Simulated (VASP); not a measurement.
A run of VASP 6.6.1 is set up as follows.

The input INCAR:

```
SYSTEM = Pt
PREC = Accurate
ENCUT = 430
EDIFF = 1E-8
ISMEAR = -1
SIGMA = 0.08
LREAL = .FALSE.
LASPH = .TRUE.
NELM = 120
ALGO = Normal
ISIF = 2
LWAVE = .FALSE.
LCHARG = .FALSE.
GGA = PE
LEFG = .TRUE.
NBANDS = 15
GGA_COMPAT = .FALSE.
```

KPOINTS

```
Automatic mesh
0
G
  12 12 12
  0 0 0
```

POSCAR

```
Pt
1.0
    2.6249474257      0.0393742114      0.0393742114
    0.0393742114      2.6249474257      0.0393742114
    0.0393742114      0.0393742114      2.6249474257
Pt
1
Direct
    0.0000000000      0.0000000000      0.0000000000
```

Potentials or basis: VASP PAW PBE potentials, release 64 (Pt_sv_GW).

Run with:

```sh
$ cat potpaw_PBE.64/Pt_sv_GW/POTCAR > POTCAR
$ mpirun -np 1 vasp_std > vasp.out
```

(1) Predict the pressure.

(2) Predict the band gap on the k mesh.

Answers

(1) -2.4 GPa.

(2) zero (bands 9 and 10 overlap by 3.13 eV).

Caveat: the cell differs from its parent crystal (equal xy, yz and zx shear strains of +3 %); without QUAD_EFG the Cq values of the log hold for a quadrupole moment of 1 mb, not for the nuclei; spin-orbit coupling is left out, which moves the levels of the heavy elements.

Cost: the VASP run behind this took 14 s (wall time) on one MPI rank of Intel Xeon 6975P-C (Granite Rapids). The host was shared with other jobs.
